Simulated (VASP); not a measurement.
# AlAs (F-43m) in VASP: notebook, part 2 of 3

VASP 6.6.1. Earlier steps stand in the parts before.

## Step 3: Single point, r2SCAN

This run uses another cell than the first one, of 21.77 Å³/atom, 1.021 times its volume.

Input file POSCAR:

```
AlAs
1.0
    0.0000000000      2.7921466621      2.7921466621
    2.7921466621      0.0000000000      2.7921466621
    2.7921466621      2.7921466621      0.0000000000
As Al
1 1
Direct
    0.7500000000      0.7500000000      0.7500000000
    0.0000000000      0.0000000000      0.0000000000
```

Input file INCAR.step1:

```
SYSTEM = AlAs
  ALGO = Normal
  EDIFF = 1E-5
  ENCUT = 550
  GGA = PE
  GGA_COMPAT = .False.
  ISMEAR = -1
  LASPH = .True.
  LCHARG = .False.
  LREAL = .False.
  LWAVE = .True.
  NBANDS = 11
  NELM = 120
  PREC = Accurate
  SIGMA = 0.05
```

Input file INCAR.step2:

```
SYSTEM = AlAs
  ALGO = Normal
  EDIFF = 1E-6
  ENCUT = 550
  GGA_COMPAT = .False.
  ISIF = 2
  ISMEAR = -1
  ISTART = 1
  LASPH = .True.
  LCHARG = .False.
  LMIXTAU = .True.
  LREAL = .False.
  LWAVE = .False.
  METAGGA = R2SCAN
  NBANDS = 11
  NELM = 120
  PREC = Accurate
  SIGMA = 0.05
```

Input file KPOINTS:

```
k-points
0
Gamma
  8 8 8
  0 0 0
```

Potentials or basis: VASP PAW PBE potentials, release 64 (As, Al).

The run is started by

```bash
> cat potpaw_PBE.64/As/POTCAR potpaw_PBE.64/Al/POTCAR > POTCAR
> cp INCAR.step1 INCAR
> mpirun -np 1 vasp_std > vasp.out
> cp INCAR.step2 INCAR
> mpirun -np 1 vasp_std > vasp.out
```

OUTCAR:

```text
SYSTEM = AlAs
   EDIFF = 1E-6
   ENCUT = 550
   ISIF = 2
   ISMEAR = -1
   ISTART = 1
   LASPH = .True.
   LREAL = .False.
   METAGGA = R2SCAN
   NELM = 120
   PREC = Accurate

 ion  position               nearest neighbor table
   1  0.750  0.750  0.750-   2 2.42   2 2.42   2 2.42   2 2.42
   2  0.000  0.000  0.000-   1 2.42   1 2.42   1 2.42   1 2.42

  LATTYP: Found a face centered cubic cell.
 ALAT       =     5.5842933242

  Lattice vectors:

 A1 = (   0.0000000000,   2.7921466621,   2.7921466621)
 A2 = (   2.7921466621,   0.0000000000,   2.7921466621)
 A3 = (   2.7921466621,   2.7921466621,   0.0000000000)

Analysis of symmetry for initial positions (statically):
=====================================================================
 Subroutine PRICEL returns:
 Original cell was already a primitive cell.

 Routine SETGRP: Setting up the symmetry group for a
 face centered cubic supercell.

 Subroutine GETGRP returns: Found 24 space group operations
 (whereof 24 operations were pure point group operations)
 out of a pool of 48 trial point group operations.

The static configuration has the point symmetry T_d .

Analysis of symmetry for dynamics (positions and initial velocities):
=====================================================================
 Subroutine PRICEL returns:
 Original cell was already a primitive cell.

 Routine SETGRP: Setting up the symmetry group for a
 face centered cubic supercell.

 Subroutine GETGRP returns: Found 24 space group operations
 (whereof 24 operations were pure point group operations)
 out of a pool of 48 trial point group operations.

The dynamic configuration has the point symmetry T_d .

 Subroutine INISYM returns: Found 24 space group operations
 (whereof 24 operations are pure point group operations),
 and found     1 'primitive' translations

----------------------------------------------------------------------------------------

                                     Primitive cell

  volume of cell :      43.5356

  direct lattice vectors                    reciprocal lattice vectors
     0.000000000  2.792146662  2.792146662    -0.179073688  0.179073688  0.179073688
     2.792146662  0.000000000  2.792146662     0.179073688 -0.179073688  0.179073688
     2.792146662  2.792146662  0.000000000     0.179073688  0.179073688 -0.179073688

  length of vectors
     3.948691678  3.948691678  3.948691678     0.310164726  0.310164726  0.310164726

  position of ions in fractional coordinates (direct lattice)
     0.750000000  0.750000000  0.750000000
     0.000000000  0.000000000  0.000000000

  ion indices of the primitive-cell ions
   primitive index   ion index
                 1           1
                 2           2

----------------------------------------------------------------------------------------

 KPOINTS: k-points

Automatic generation of k-mesh.
 Grid dimensions read from file:
 generate k-points for:    8    8    8

 Generating k-lattice:

  Cartesian coordinates                     Fractional coordinates (reciprocal lattice)
    -0.022384211  0.022384211  0.022384211     0.125000000  0.000000000  0.000000000
     0.022384211 -0.022384211  0.022384211     0.000000000  0.125000000  0.000000000
     0.022384211  0.022384211 -0.022384211     0.000000000  0.000000000  0.125000000

  Length of vectors
     0.038770591  0.038770591  0.038770591

  Shift w.r.t. Gamma in fractional coordinates (k-lattice)
     0.000000000  0.000000000  0.000000000

 Subroutine IBZKPT returns following result:
 ===========================================

 Found     29 irreducible k-points:

 Following reciprocal coordinates:
            Coordinates               Weight
  0.000000  0.000000  0.000000      1.000000
  0.125000  0.000000  0.000000      8.000000
  0.250000  0.000000  0.000000      8.000000
  0.375000  0.000000  0.000000      8.000000
  0.500000  0.000000  0.000000      4.000000
  0.125000  0.125000  0.000000      6.000000
[... 16 lines left out ...]
  0.500000  0.250000  0.125000     48.000000
 -0.375000  0.250000  0.125000     24.000000
 [... further k-points ...]
   k-points           NKPTS =     29   k-points in BZ     NKDIM =     29   number of bands    NBANDS=     11
   number of dos      NEDOS =    301   number of ions     NIONS =      2
   total plane-waves  NPLWV =  27000
   dimension x,y,z NGX =    30 NGY =   30 NGZ =   30
   dimension x,y,z NGXF=    60 NGYF=   60 NGZF=   60
   ions per type =               1   1
   NGX,Y,Z   is equivalent  to a cutoff of  12.63, 12.63, 12.63 a.u.
   NGXF,Y,Z  is equivalent  to a cutoff of  25.26, 25.26, 25.26 a.u.
 SYSTEM =  AlAs
   PREC   = accura    normal or accurate (medium, high low for compatibility)
   ISTART =      1    job   : 0-new  1-cont  2-samecut
   ICHARG =      0    charge: 1-file 2-atom 10-const
   ISPIN  =      1    spin polarized calculation?
   LNONCOLLINEAR =      F non collinear calculations
   LSORBIT =      F    spin-orbit coupling
   LASPH  =      T    aspherical Exc in radial PAW
   ENCUT  =  550.0 eV  40.42 Ry    6.36 a.u.   7.55  7.55  7.55*2*pi/ulx,y,z
   NELM   =    120;   NELMIN=  2; NELMDL=  0     # of ELM steps
   EDIFF  = 0.1E-05   stopping-criterion for ELM
   LREAL  =      F    real-space projection
   EDIFFG = 0.1E-04   stopping-criterion for IOM
   NSW    =      0    number of steps for IOM
   IBRION =     -1    ionic relax: 0-MD 1-quasi-New 2-CG
   NFREE  =      0    steps in history (QN), initial steepest desc. (CG)
   ISIF   =      2    stress and relaxation
   ISYM   =      2    0-nonsym 1-usesym 2-fastsym
   POTIM  = 0.5000    time-step for ionic-motion
   TEBEG  =    0.0;   TEEND  =   0.0 temperature during run
   PSTRESS=    0.0 pullay stress
   NELECT =       8.0000    total number of electrons
   NUPDOWN=      -1.0000    fix difference up-down
   EMIN   =  10.00;   EMAX   =-10.00  energy-range for DOS
   EFERMI =   0.00;   METHOD = LEGACY
   ISMEAR =    -1;   SIGMA  =   0.05  broadening in eV -4-tet -1-fermi 0-gaus
   EFERMI_NEDOS =   21; number of points for ismear=-14 and -15
   IALGO  =     38    algorithm
   IMIX   =      4    mixing-type and parameters
     AMIX     =   0.40;   BMIX     =  1.00
     AMIX_MAG =   1.60;   BMIX_MAG =  1.00
  volume/ion in A,a.u.               =      21.77       146.90
  Fermi-wavevector in a.u.,A,eV,Ry     =   0.930729  1.758823 11.786136  0.866257
  Thomas-Fermi vector in A             =   2.057148
   LORBIT       =      0    0 simple, 1 ext, 2 COOP (PROOUT), +10 PAW based schemes
   METAGGA = R2SCAN    functional components
   LHFCALC =     F    Hartree Fock is set to
   AEXX    =    0.0000 exact exchange contribution
   IVDW    =     0    specifies the selected vdW correction
   LEPSILON=     F    determine dielectric tensor
   LRPA    =     F    only Hartree local field effects (RPA)
 non-spin polarized calculation
  energy-cutoff  :      550.00
  volume of cell :       43.54
 maximum number of plane-waves:      1298
   NGX = 15   NGY = 15   NGZ = 15

 number of electron       8.0000001 magnetization

 Free energy of the ion-electron system (eV)
  ---------------------------------------------------
  ext. energy  EPLUGINS =         0.00000000
  ---------------------------------------------------
  free energy    TOTEN  =       -22.66801698 eV

  energy without entropy =      -22.66801698  energy(sigma->0) =      -22.66801698

 E-fermi :   4.8825     XC(G=0):  -9.6118

 val. band max:        4.0187457526   @ k =   0.0000   0.0000   0.0000
 cond. band min:       5.7440471419   @ k =   0.5000   0.5000   0.0000
 fundamental gap:      1.7253013893
 Fermi energy:         4.8825114434

 k-point     1 :       0.0000    0.0000    0.0000
  band No.  band energies     occupation
      1      -8.5413      2.00000
      2       4.0187      2.00000
      3       4.0187      2.00000
      4       4.0187      2.00000
      5       7.0837      0.00000
      6       8.8075      0.00000
      7       8.8075      0.00000
      8       8.8075      0.00000
      9      13.6207      0.00000
     10      13.6207      0.00000
     11      14.0219      0.00000
[... 309 lines left out ...]
 k-point    24 :      -0.3750    0.2500    0.1250
  band No.  band energies     occupation
      1      -6.6625      2.00000
      2      -1.5068      2.00000
      3       1.1827      2.00000
      4       2.3703      2.00000
      5       8.2195      0.00000
      6       8.7940      0.00000
      7      11.4226      0.00000
      8      12.4110      0.00000
      9      13.2454      0.00000
     10      15.9808      0.00000
     11      17.4718      0.00000

 [... further k-points ...]
[... 5 lines left out ...]
  --------------------------------------------------------------------------------------
  -------------------------------------------------------------------------------------
  Total        1.1374163      1.1374163      1.1374163      0.0000000      0.0000000     -0.0000000
  in kB       41.8586624     41.8586624     41.8586624      0.0000000      0.0000000     -0.0000000
  external PRESSURE =      41.8586624 kB  Pullay stress =       0.0000000 kB

 VOLUME and BASIS-vectors are now :
 -----------------------------------------------------------------------------
  energy-cutoff  :      550.00
  volume of cell :       43.54
      direct lattice vectors                 reciprocal lattice vectors
     0.000000000  2.792146662  2.792146662    -0.179073688  0.179073688  0.179073688
     2.792146662  0.000000000  2.792146662     0.179073688 -0.179073688  0.179073688
     2.792146662  2.792146662  0.000000000     0.179073688  0.179073688 -0.179073688

 POSITION                                       TOTAL-FORCE (eV/Angst)
 -----------------------------------------------------------------------------------
      4.18822      4.18822      4.18822        -0.000000     -0.000000     -0.000000
      0.00000      0.00000      0.00000         0.000000      0.000000      0.000000
 -----------------------------------------------------------------------------------
    total drift:                               -0.000000     -0.000000     -0.000000

  FREE ENERGIE OF THE ION-ELECTRON SYSTEM (eV)
  ---------------------------------------------------
  free  energy   TOTEN  =       -22.6680169848 eV

  energy  without entropy=      -22.6680169840  energy(sigma->0) =      -22.66801698
```

Wall time 33 s (1 thread of Intel Xeon 6975P-C (Granite Rapids), shared host); peak memory 0.17 GiB.

Results:

```yaml
Free_energy: -22.6680 eV
Pressure: 4.2 GPa
Band_gap_on_the_k_mesh: 1.73 eV, indirect (least direct gap 3.06 eV)
```

Caveat: the PAW data sets were made with another functional, which shifts forces and pressure a little. r2SCAN opens gaps a little over a GGA but as a rule still falls short of measured ones.

(Part 2 of 3 ends here.)
